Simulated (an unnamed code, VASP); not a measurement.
## Rb in VASP and in the unnamed code

```
CELL_PARAMETERS angstrom
7.88380 0.00000 0.00000
-3.94190 6.82757 0.00000
0.00000 0.00000 4.71192
ATOMIC_POSITIONS crystal
Rb 0.00000 0.00000 0.00000
Rb 0.33333 0.66667 0.50000
Rb 0.66667 0.33333 0.50000
```

Alike in both runs: task single point; functional LDA; k mesh 6 × 6 × 8; occupations fermi-dirac, width 0.1 eV; no spin polarisation.

|  | VASP | unnamed code |
| --- | --- | --- |
| version | VASP 6.6.1 | unnamed code |
| potentials or method | VASP PAW LDA potentials, release 64 (Rb_sv), cutoff 520 eV | plane waves (420 eV) with PAW, scalar-relativistic |
| valence electrons in the cell | 27 | 27 |

|  | VASP | unnamed code | unnamed code less VASP |
| --- | --- | --- | --- |
| pressure (GPa) | -0.2 | -0.2 | 0.00 |

LDA's correlation is that of Perdew and Zunger in VASP and of Perdew and Wang (1992) in the unnamed code.
